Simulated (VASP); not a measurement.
# GaN (P1) in VASP: single point with PBE

Aim: the single point of GaN with PBE.

Everything below comes from runs of VASP 6.6.1. Logs are shortened: lines on timing, memory, paths and dates and some standing lists are left out, and cuts for length are marked.

## (1) The cell of the first run

The typed cell holds 8 atoms: a = 3.180 Å, b = 3.180 Å, c = 10.410 Å, α = 86.50°, β = 82.98°, γ = 60.00°.

## (2) Single point, PBE

Input file INCAR:

```
  ALGO = Normal
  EDIFF = 1E-7
  ENCUT = 520
  GGA = PE
  ISIF = 2
  ISMEAR = 0
  LASPH = True
  LCHARG = False
  LREAL = False
  LWAVE = False
  NBANDS = 46
  NELM = 60
  PREC = Accurate
  SIGMA = 0.05
```

Input file KPOINTS:

```
k-points
0
Gamma
  10 10 3
```

Input file POSCAR:

```
GaN
1.0
   -3.1799996605      0.0000000000      0.0000000000
   -1.5899998302     -2.7539604900      0.0000000000
   -1.2719998642      0.0000000000     10.3320000000
Ga N
4 4
Direct
   -0.0291666667      0.3333333333      0.9062500000
    0.1708333333      0.3333333333      0.4062500000
    0.6041666667      0.6666666667      0.1562500000
    0.4041666667      0.6666666667      0.6562500000
    0.2958333333      0.3333333333      0.0937500000
    0.0958333333      0.3333333333      0.5937500000
    0.5291666667      0.6666666667      0.3437500000
    0.3291666667      0.6666666667      0.8437500000
```

Potentials or basis: VASP PAW PBE potentials, release 64 (Ga_d, N).

On the command line:

```sh
cat potpaw_PBE.64/Ga_d/POTCAR potpaw_PBE.64/N/POTCAR > POTCAR
mpirun -np 1 vasp_std > vasp.out
```

OUTCAR:

```text
EDIFF = 1E-7
   ENCUT = 520
   GGA = PE
   ISIF = 2
   ISMEAR = 0
   LASPH = True
   LREAL = False
   NELM = 60
   PREC = Accurate

 ion  position               nearest neighbor table
   1  0.971  0.333  0.906-   8 1.95   8 1.95   8 1.95   5 2.32   3 2.76
   2  0.171  0.333  0.406-   6 1.94   7 1.95   7 1.95   7 1.95
   3  0.604  0.667  0.156-   7 1.94   5 1.95   5 1.95   5 1.95   1 2.76
   4  0.404  0.667  0.656-   8 1.94   6 1.95   6 1.95   6 1.95
   5  0.296  0.333  0.094-   3 1.95   3 1.95   3 1.95   1 2.32
   6  0.096  0.333  0.594-   2 1.94   4 1.95   4 1.95   4 1.95
   7  0.529  0.667  0.344-   3 1.94   2 1.95   2 1.95   2 1.95
   8  0.329  0.667  0.844-   4 1.94   1 1.95   1 1.95   1 1.95

  LATTYP: Found a base centered monoclinic cell.
 ALAT       =     3.1799996605
 B/A-ratio  =     1.7320508076
 C/A-ratio  =     3.2735868812
 COS(beta)  =    -0.1221901280

  Lattice vectors:

 A1 = (   1.5899998303,  -2.7539604900,   0.0000000000)
 A2 = (   1.5899998302,   2.7539604900,   0.0000000000)
 A3 = (  -1.2719998642,   0.0000000000,  10.3320000000)

Analysis of symmetry for initial positions (statically):
=====================================================================
 Subroutine PRICEL returns:
 Original cell was already a primitive cell.

 Routine SETGRP: Setting up the symmetry group for a
 base centered monoclinic supercell.

 Subroutine GETGRP returns: Found  1 space group operations
 (whereof  1 operations were pure point group operations)
 out of a pool of  4 trial point group operations.

The static configuration has the point symmetry C_1 .

Analysis of symmetry for dynamics (positions and initial velocities):
=====================================================================
 Subroutine PRICEL returns:
 Original cell was already a primitive cell.

 Routine SETGRP: Setting up the symmetry group for a
 base centered monoclinic supercell.

 Subroutine GETGRP returns: Found  1 space group operations
 (whereof  1 operations were pure point group operations)
 out of a pool of  4 trial point group operations.

The dynamic configuration has the point symmetry C_1 .

 Subroutine INISYM returns: Found  1 space group operations
 (whereof  1 operations are pure point group operations),
 and found     1 'primitive' translations

----------------------------------------------------------------------------------------

                                     Primitive cell

  volume of cell :      90.4835

  direct lattice vectors                    reciprocal lattice vectors
    -3.179999661  0.000000000  0.000000000    -0.314465442  0.181556708 -0.038714673
    -1.589999830 -2.753960490  0.000000000     0.000000000 -0.363113416  0.000000000
    -1.271999864  0.000000000 10.332000000     0.000000000  0.000000000  0.096786682

  length of vectors
     3.179999661  3.179999660 10.410005171     0.365171437  0.363113416  0.096786682

  position of ions in fractional coordinates (direct lattice)
     0.970833333  0.333333333  0.906250000
     0.170833333  0.333333333  0.406250000
     0.604166667  0.666666667  0.156250000
     0.404166667  0.666666667  0.656250000
     0.295833333  0.333333333  0.093750000
     0.095833333  0.333333333  0.593750000
     0.529166667  0.666666667  0.343750000
     0.329166667  0.666666667  0.843750000

  ion indices of the primitive-cell ions
   primitive index   ion index
                 1           1
                 2           2
                 3           3
                 4           4
                 5           5
                 6           6
                 7           7
                 8           8

----------------------------------------------------------------------------------------

 KPOINTS: k-points

Automatic generation of k-mesh.
 Grid dimensions read from file:
 generate k-points for:   10   10    3

 Generating k-lattice:

  Cartesian coordinates                     Fractional coordinates (reciprocal lattice)
    -0.031446544  0.018155671 -0.003871467     0.100000000 -0.000000000 -0.000000000
     0.000000000 -0.036311342  0.000000000     0.000000000  0.100000000  0.000000000
     0.000000000  0.000000000  0.032262227     0.000000000  0.000000000  0.333333333

  Length of vectors
     0.036517144  0.036311342  0.032262227

  Shift w.r.t. Gamma in fractional coordinates (k-lattice)
     0.000000000  0.000000000  0.000000000

 Subroutine IBZKPT returns following result:
 ===========================================

 Found    152 irreducible k-points:

 Following reciprocal coordinates:
            Coordinates               Weight
  0.000000  0.000000  0.000000      1.000000
  0.100000 -0.000000 -0.000000      2.000000
 -0.100000 -0.100000  0.000000      2.000000
  0.200000 -0.000000 -0.000000      2.000000
 -0.200000 -0.200000  0.000000      2.000000
  0.300000 -0.000000 -0.000000      2.000000
[... 16 lines left out ...]
  0.300000  0.400000 -0.000000      2.000000
 -0.200000  0.100000  0.000000      2.000000
 [... further k-points ...]
   k-points           NKPTS =    152   k-points in BZ     NKDIM =    152   number of bands    NBANDS=     46
   number of dos      NEDOS =    301   number of ions     NIONS =      8
   total plane-waves  NPLWV =  46080
   dimension x,y,z NGX =    24 NGY =   24 NGZ =   80
   dimension x,y,z NGXF=    48 NGYF=   48 NGZF=  160
   ions per type =               4   4
   NGX,Y,Z   is equivalent  to a cutoff of  12.55, 12.55, 12.78 a.u.
   NGXF,Y,Z  is equivalent  to a cutoff of  25.09, 25.09, 25.55 a.u.
 SYSTEM =  unknown system
   PREC   = accura    normal or accurate (medium, high low for compatibility)
   ISTART =      0    job   : 0-new  1-cont  2-samecut
   ICHARG =      2    charge: 1-file 2-atom 10-const
   ISPIN  =      1    spin polarized calculation?
   LNONCOLLINEAR =      F non collinear calculations
   LSORBIT =      F    spin-orbit coupling
   LASPH  =      T    aspherical Exc in radial PAW
   ENCUT  =  520.0 eV  38.22 Ry    6.18 a.u.   5.91  5.91 19.36*2*pi/ulx,y,z
   NELM   =     60;   NELMIN=  2; NELMDL= -5     # of ELM steps
   EDIFF  = 0.1E-06   stopping-criterion for ELM
   LREAL  =      F    real-space projection
   EDIFFG = 0.1E-05   stopping-criterion for IOM
   NSW    =      0    number of steps for IOM
   IBRION =     -1    ionic relax: 0-MD 1-quasi-New 2-CG
   NFREE  =      0    steps in history (QN), initial steepest desc. (CG)
   ISIF   =      2    stress and relaxation
   ISYM   =      2    0-nonsym 1-usesym 2-fastsym
   POTIM  = 0.5000    time-step for ionic-motion
   TEBEG  =    0.0;   TEEND  =   0.0 temperature during run
   PSTRESS=    0.0 pullay stress
   NELECT =      72.0000    total number of electrons
   NUPDOWN=      -1.0000    fix difference up-down
   EMIN   =  10.00;   EMAX   =-10.00  energy-range for DOS
   EFERMI =   0.00;   METHOD = LEGACY
   ISMEAR =     0;   SIGMA  =   0.05  broadening in eV -4-tet -1-fermi 0-gaus
   EFERMI_NEDOS =   21; number of points for ismear=-14 and -15
   IALGO  =     38    algorithm
   IMIX   =      4    mixing-type and parameters
     AMIX     =   0.40;   BMIX     =  1.00
     AMIX_MAG =   1.60;   BMIX_MAG =  1.00
  volume/ion in A,a.u.               =      11.31        76.33
  Fermi-wavevector in a.u.,A,eV,Ry     =   1.517036  2.866783 31.312431  2.301399
  Thomas-Fermi vector in A             =   2.626346
   LORBIT       =      0    0 simple, 1 ext, 2 COOP (PROOUT), +10 PAW based schemes
   GGA     = PE    functional components
   LHFCALC =     F    Hartree Fock is set to
   AEXX    =    0.0000 exact exchange contribution
   IVDW    =     0    specifies the selected vdW correction
   LEPSILON=     F    determine dielectric tensor
   LRPA    =     F    only Hartree local field effects (RPA)
 non-spin polarized calculation
 Gauss-broadening in eV      SIGMA  =   0.05
  energy-cutoff  :      520.00
  volume of cell :       90.48
 maximum number of plane-waves:      2455
   NGX = 11   NGY = 11   NGZ = 39

 number of electron      71.9999997 magnetization

 Free energy of the ion-electron system (eV)
  ---------------------------------------------------
  ext. energy  EPLUGINS =         0.00000000
  ---------------------------------------------------
  free energy    TOTEN  =       -47.43589665 eV

  energy without entropy =      -47.43589665  energy(sigma->0) =      -47.43589665

 E-fermi :   5.9470     XC(G=0): -11.7627

 val. band max:        5.7406530992   @ k =   0.0000   0.0000   0.0000
 cond. band min:       6.9750040247   @ k =   0.0000   0.0000   0.0000
 fundamental gap:      1.2343509255
 Fermi energy:         5.9470229449

 k-point     1 :       0.0000    0.0000    0.0000
  band No.  band energies     occupation
      1     -10.6621      2.00000
      2     -10.1253      2.00000
      3      -9.8861      2.00000
      4      -9.4331      2.00000
      5      -8.4894      2.00000
      6      -8.4440      2.00000
[... 38 lines left out ...]
     45      15.4266      0.00000
     46      15.5573      0.00000

 k-point     2 :       0.1000   -0.0000   -0.0000
  band No.  band energies     occupation
      1     -10.5666      2.00000
      2     -10.0664      2.00000
      3      -9.8245      2.00000
      4      -9.4013      2.00000
      5      -8.4780      2.00000
      6      -8.4581      2.00000
[... 38 lines left out ...]
     45      15.0439      0.00000
     46      15.5405      0.00000

 k-point     3 :      -0.1000   -0.1000    0.0000
  band No.  band energies     occupation
      1     -10.5669      2.00000
      2     -10.0678      2.00000
      3      -9.8237      2.00000
      4      -9.4014      2.00000
      5      -8.4892      2.00000
      6      -8.4354      2.00000
[... 38 lines left out ...]
     45      15.1860      0.00000
     46      15.5228      0.00000

 k-point     4 :       0.2000   -0.0000   -0.0000
  band No.  band energies     occupation
      1     -10.3264      2.00000
      2      -9.9207      2.00000
      3      -9.6839      2.00000
      4      -9.3235      2.00000
      5      -8.4692      2.00000
      6      -8.4500      2.00000
[... 920 lines left out ...]
     45      14.7588      0.00000
     46      15.2213      0.00000

 k-point    23 :       0.3000    0.4000   -0.0000
  band No.  band energies     occupation
      1      -9.9847      2.00000
      2      -9.6838      2.00000
      3      -9.4891      2.00000
      4      -9.1884      2.00000
      5      -8.4406      2.00000
      6      -8.3562      2.00000
[... 38 lines left out ...]
     45      14.6785      0.00000
     46      15.2846      0.00000

 k-point    24 :      -0.2000    0.1000    0.0000
  band No.  band energies     occupation
      1     -10.1586      2.00000
      2      -9.8115      2.00000
      3      -9.5917      2.00000
      4      -9.2602      2.00000
      5      -8.4612      2.00000
      6      -8.4252      2.00000
[... 38 lines left out ...]
     45      14.4393      0.00000
     46      15.2585      0.00000

 [... further k-points ...]
[... 5 lines left out ...]
  --------------------------------------------------------------------------------------
  -------------------------------------------------------------------------------------
  Total        0.3764893      3.9688779      5.9319422      0.3728972      0.9846769      2.3733051
  in kB        6.6664415     70.2763422    105.0360345      6.6028360     17.4355302     42.0237668
  external PRESSURE =      60.6596061 kB  Pullay stress =       0.0000000 kB

 VOLUME and BASIS-vectors are now :
 -----------------------------------------------------------------------------
  energy-cutoff  :      520.00
  volume of cell :       90.48
      direct lattice vectors                 reciprocal lattice vectors
    -3.179999661  0.000000000  0.000000000    -0.314465442  0.181556708 -0.038714673
    -1.589999830 -2.753960490  0.000000000     0.000000000 -0.363113416  0.000000000
    -1.271999864  0.000000000 10.332000000     0.000000000  0.000000000  0.096786682

 POSITION                                       TOTAL-FORCE (eV/Angst)
 -----------------------------------------------------------------------------------
     -4.77000     -0.91799      9.36338        -0.731698      0.301294      0.333990
     -1.59000     -0.91799      4.19738         0.011044     -0.005228     -0.362136
     -3.18000     -1.83597      1.61438         0.087708     -0.477940      0.299768
     -3.18000     -1.83597      6.78038        -0.045438     -0.069337     -0.403312
     -1.59000     -0.91799      0.96863         0.838074      0.681087     -0.515601
     -1.59000     -0.91799      6.13463        -0.002953     -0.026877      0.301293
     -3.18000     -1.83597      3.55163         0.042963      0.057689      0.392784
     -3.18000     -1.83597      8.71762        -0.199702     -0.460688     -0.046786
 -----------------------------------------------------------------------------------
    total drift:                                0.000233      0.000098     -0.000541

  FREE ENERGIE OF THE ION-ELECTRON SYSTEM (eV)
  ---------------------------------------------------
  free  energy   TOTEN  =       -47.4358966475 eV

  energy  without entropy=      -47.4358966474  energy(sigma->0) =      -47.43589665
```

It took 7.4 min on 1 thread of Intel Xeon 6975P-C (Granite Rapids), shared host; peak memory 0.52 GiB.

What came out:

```
Free energy            : -47.4359 eV
Pressure               : 6.1 GPa
Largest force          : 1.197 eV/Å
Band gap on the k mesh : 1.23 eV, direct
```

Forces in eV/Å, atoms in the order of the input:
```
Ga  -0.732  0.301  0.334
Ga   0.011 -0.005 -0.362
Ga   0.088 -0.478  0.300
Ga  -0.045 -0.069 -0.403
N    0.838  0.681 -0.516
N   -0.003 -0.027  0.301
N    0.043  0.058  0.393
N   -0.200 -0.461 -0.047
```

Stress tensor (GPa, compression positive):
```
 0.67  0.66  4.20
 0.66  7.03  1.74
 4.20  1.74 10.50
```

Caveat: forces of over 1 eV/Å act on the atoms, so gaps and moduli don't describe the material at rest.
